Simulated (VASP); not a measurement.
# WSe2 in VASP: single point with PBEsol

Aim: the single point of WSe2 with PBEsol.

Everything below comes from runs of VASP 6.6.1. Logs are shortened: lines on timing, memory, paths and dates and some standing lists are left out, and cuts for length are marked.

**1. The cell of the first run**

The cell holds a slab with vacuum, 3 atoms: a = 3.239 Å, b = 3.239 Å, c = 25.160 Å, α = 90.00°, β = 90.00°, γ = 120.00°.

**2. Single point, PBEsol**

INCAR

```
SYSTEM = WSe2
PREC = Accurate
ENCUT = 400
EDIFF = 1E-6
ISMEAR = 0
SIGMA = 0.04
LREAL = .FALSE.
LASPH = .TRUE.
NELM = 120
ALGO = Normal
ISIF = 2
LWAVE = .FALSE.
LCHARG = .TRUE.
LDIPOL = .TRUE.
IDIPOL = 3
DIPOL = 0.5 0.5 0.373
GGA = PS
LELF = .TRUE.
LVHAR = .TRUE.
LVACPOTAV = .TRUE.
NBANDS = 20
GGA_COMPAT = .FALSE.
NELMDL = -8
```

KPOINTS

```
Automatic mesh
0
G
  12 12 1
  0 0 0
```

POSCAR

```
WSe2
1.0
    3.2386405220      0.0000000000      0.0000000000
   -1.6193202610      2.8047449658      0.0000000000
    0.0000000000      0.0000000000     25.1600000000
Se W
2 1
Direct
    0.6666666667      0.3333333333      0.3055978874
    0.6666666667      0.3333333333      0.4395833605
    0.3333333333      0.6666666667      0.3725537518
```

Potentials or basis: VASP PAW PBE potentials, release 64 (Se, W_sv).

Run with:

```
cat potpaw_PBE.64/Se/POTCAR potpaw_PBE.64/W_sv/POTCAR > POTCAR
mpirun -np 1 vasp_std > vasp.out
```

OUTCAR:

```text
SYSTEM = WSe2
   PREC = Accurate
   ENCUT = 400
   EDIFF = 1E-6
   ISMEAR = 0
   LREAL = .FALSE.
   LASPH = .TRUE.
   NELM = 120
   ISIF = 2
   GGA = PS
   NELMDL = -8

 ion  position               nearest neighbor table
   1  0.667  0.333  0.306-   3 2.52   3 2.52   3 2.52
   2  0.667  0.333  0.440-   3 2.52   3 2.52   3 2.52
   3  0.333  0.667  0.373-   1 2.52   1 2.52   1 2.52   2 2.52   2 2.52   2 2.52

  LATTYP: Found a hexagonal cell.
 ALAT       =     3.2386405220
 C/A-ratio  =     7.7686917795

  Lattice vectors:

 A1 = (   3.2386405220,   0.0000000000,   0.0000000000)
 A2 = (  -1.6193202610,   2.8047449658,   0.0000000000)
 A3 = (   0.0000000000,   0.0000000000,  25.1600000000)

Analysis of symmetry for initial positions (statically):
=====================================================================
 Subroutine PRICEL returns:
 Original cell was already a primitive cell.

 Routine SETGRP: Setting up the symmetry group for a
 hexagonal supercell.

 Subroutine GETGRP returns: Found  6 space group operations
 (whereof  6 operations were pure point group operations)
 out of a pool of 24 trial point group operations.

The static configuration has the point symmetry C_3v.

Analysis of symmetry for dynamics (positions and initial velocities):
=====================================================================
 Subroutine PRICEL returns:
 Original cell was already a primitive cell.

 Routine SETGRP: Setting up the symmetry group for a
 hexagonal supercell.

 Subroutine GETGRP returns: Found  6 space group operations
 (whereof  6 operations were pure point group operations)
 out of a pool of 24 trial point group operations.

The dynamic configuration has the point symmetry C_3v.

 Subroutine INISYM returns: Found  6 space group operations
 (whereof  6 operations are pure point group operations),
 and found     1 'primitive' translations

----------------------------------------------------------------------------------------

                                     Primitive cell

  volume of cell :     228.5424

  direct lattice vectors                    reciprocal lattice vectors
[... 80 lines left out ...]
   LASPH  =      T    aspherical Exc in radial PAW
   ENCUT  =  400.0 eV  29.40 Ry    5.42 a.u.   5.28  5.28 41.03*2*pi/ulx,y,z
   NELM   =    120;   NELMIN=  2; NELMDL= -8     # of ELM steps
   EDIFF  = 0.1E-05   stopping-criterion for ELM
   LREAL  =      F    real-space projection
   EDIFFG = 0.1E-04   stopping-criterion for IOM
   NSW    =      0    number of steps for IOM
   IBRION =     -1    ionic relax: 0-MD 1-quasi-New 2-CG
   NFREE  =      0    steps in history (QN), initial steepest desc. (CG)
   ISIF   =      2    stress and relaxation
   ISYM   =      2    0-nonsym 1-usesym 2-fastsym
   POTIM  = 0.5000    time-step for ionic-motion
   TEBEG  =    0.0;   TEEND  =   0.0 temperature during run
   PSTRESS=    0.0 pullay stress
   NELECT =      26.0000    total number of electrons
   NUPDOWN=      -1.0000    fix difference up-down
   EMIN   =  10.00;   EMAX   =-10.00  energy-range for DOS
   EFERMI =   0.00;   METHOD = LEGACY
   ISMEAR =     0;   SIGMA  =   0.04  broadening in eV -4-tet -1-fermi 0-gaus
   EFERMI_NEDOS =   21; number of points for ismear=-14 and -15
   IALGO  =     38    algorithm
   IMIX   =      4    mixing-type and parameters
     AMIX     =   0.40;   BMIX     =  1.00
     AMIX_MAG =   1.60;   BMIX_MAG =  1.00
  volume/ion in A,a.u.               =      76.18       514.09
  Fermi-wavevector in a.u.,A,eV,Ry     =   0.793251  1.499026  8.561417  0.629246
  Thomas-Fermi vector in A             =   1.899149
   LORBIT       =      0    0 simple, 1 ext, 2 COOP (PROOUT), +10 PAW based schemes
   GGA     = PS    functional components
   LHFCALC =     F    Hartree Fock is set to
   AEXX    =    0.0000 exact exchange contribution
   IVDW    =     0    specifies the selected vdW correction
   LEPSILON=     F    determine dielectric tensor
   LRPA    =     F    only Hartree local field effects (RPA)
 non-spin polarized calculation
 Gauss-broadening in eV      SIGMA  =   0.04
  energy-cutoff  :      400.00
  volume of cell :      228.54
 maximum number of plane-waves:      4176
 NGX is ok and might be reduce to    24
   NGX = 11   NGY = 11   NGZ = 83

 dipolmoment           0.000000      0.000000      0.000006 electrons x Angstroem

 number of electron      26.0000002 magnetization

 dipolmoment           0.000000      0.000000     -0.000084 electrons x Angstroem

 Free energy of the ion-electron system (eV)
  ---------------------------------------------------
  ext. energy  EPLUGINS =         0.00000000
  ---------------------------------------------------
  free energy    TOTEN  =       -23.22429256 eV

  energy without entropy =      -23.22429256  energy(sigma->0) =      -23.22429256

 E-fermi :  -2.0001     XC(G=0):  -3.2600

 val. band max:       -2.1941189199   @ k =   0.3333   0.3333   0.0000
 cond. band min:      -0.5629423509   @ k =   0.1667   0.1667   0.0000
 fundamental gap:      1.6311765690
 Fermi energy:        -2.0000777804

 k-point     1 :       0.0000    0.0000    0.0000
  band No.  band energies     occupation
      1     -76.1062      2.00000
      2     -40.3947      2.00000
      3     -40.2095      2.00000
      4     -40.2095      2.00000
      5     -17.1891      2.00000
      6     -15.9037      2.00000
[... 426 lines left out ...]
     19       4.4352      0.00000
     20       6.5170      0.00000

------------------------ aborting loop because EDIFF is reached ----------------------------------------

  FORCE on cell =-STRESS in cart. coord.  units (eV):
  Direction    XX          YY          ZZ          XY          YZ          ZX
  --------------------------------------------------------------------------------------
  -------------------------------------------------------------------------------------
  Total        0.9827136      0.9827136      0.1486199      0.0000000      0.0000000      0.0000000
  in kB        6.8892318      6.8892318      1.0418871      0.0000000      0.0000000      0.0000000
  external PRESSURE =       4.9401169 kB  Pullay stress =       0.0000000 kB

 VOLUME and BASIS-vectors are now :
 -----------------------------------------------------------------------------
  energy-cutoff  :      400.00
  volume of cell :      228.54
      direct lattice vectors                 reciprocal lattice vectors
     3.238640522  0.000000000  0.000000000     0.308771533  0.178269328  0.000000000
    -1.619320261  2.804744966  0.000000000     0.000000000  0.356538656  0.000000000
     0.000000000  0.000000000 25.160000000     0.000000000  0.000000000  0.039745628

 POSITION                                       TOTAL-FORCE (eV/Angst)
 -----------------------------------------------------------------------------------
      1.61932      0.93491      7.68884         0.000000      0.000000     -0.066857
      1.61932      0.93491     11.05992        -0.000000      0.000000      0.038160
     -0.00000      1.86983      9.37345        -0.000000      0.000000      0.028697
 -----------------------------------------------------------------------------------
    total drift:                                0.000000     -0.000000      0.000427

  FREE ENERGIE OF THE ION-ELECTRON SYSTEM (eV)
  ---------------------------------------------------
  free  energy   TOTEN  =       -23.2242925570 eV

  energy  without entropy=      -23.2242925570  energy(sigma->0) =      -23.22429256

 vacuum level on the upper side and lower side of the slab         2.908         2.909
```

OSZICAR:

```text
N       E                     dE             d eps       ncg     rms          rms(c)
DAV:   1     0.161642605266E+03    0.16164E+03   -0.11978E+04   912   0.829E+02
DAV:   2    -0.104724970273E+02   -0.17212E+03   -0.16853E+03  1040   0.213E+02
DAV:   3    -0.240061088179E+02   -0.13534E+02   -0.13466E+02  1048   0.601E+01
[... 17 lines left out ...]
DAV:  21    -0.232242743700E+02   -0.39701E-04   -0.14372E-06   796   0.340E-03    0.233E-03
DAV:  22    -0.232242828363E+02   -0.84662E-05   -0.13675E-07   760   0.112E-03    0.126E-03
DAV:  23    -0.232242902822E+02   -0.74459E-05   -0.26859E-07   704   0.122E-03    0.496E-04
DAV:  24    -0.232242922659E+02   -0.19837E-05   -0.73884E-08   708   0.688E-04    0.295E-04
DAV:  25    -0.232242925570E+02   -0.29114E-06   -0.33737E-09   544   0.193E-04
   1 F= -.23224293E+02 E0= -.23224293E+02  d E =-.188855E-13
```

stdout:

```text
POSCAR found type information on POSCAR SeW
 POSCAR found :  2 types and       3 ions
 scaLAPACK will be used
 -----------------------------------------------------------------------------
|                                                                             |
[... 23 lines left out ...]
|     field-free region was found. Please increase the size of  your cell     |
|     in the dimension of the dipole correction to obtain accurate            |
|     workfunction values.                                                    |
|                                                                             |
 -----------------------------------------------------------------------------
```

Run time: 4.1 min. Hardware: 1 thread of Intel Xeon 8481C, shared host; peak memory 0.32 GiB.

What came out:

- Free energy: -23.2243 eV
- Largest force: 0.067 eV/Å
- Band gap on the k mesh: 1.63 eV (least direct gap 1.83 eV)

Forces in eV/Å, atoms in the order of the input:
```
Se   0.000  0.000 -0.067
Se   0.000  0.000  0.038
W    0.000  0.000  0.029
```

Levels at points of the mesh, in eV from the valence-band top:
| k point | band 10 | band 11 | band 12 | band 13 | band 14 | band 15 | band 16 | band 17 |
| --- | --- | --- | --- | --- | --- | --- | --- | --- |
| (0.00, 0.00, 0.00) | -2.27 | -1.08 | -1.08 | -0.54 | 3.15 | 3.15 | 3.32 | 3.32 |
| (0.50, 0.00, 0.00) | -2.97 | -2.28 | -1.06 | -0.75 | 2.66 | 2.90 | 3.77 | 4.56 |

Caveat: the PAW data sets were made with another functional, which shifts forces and pressure a little; spin-orbit coupling is left out, which moves the levels of the heavy elements.
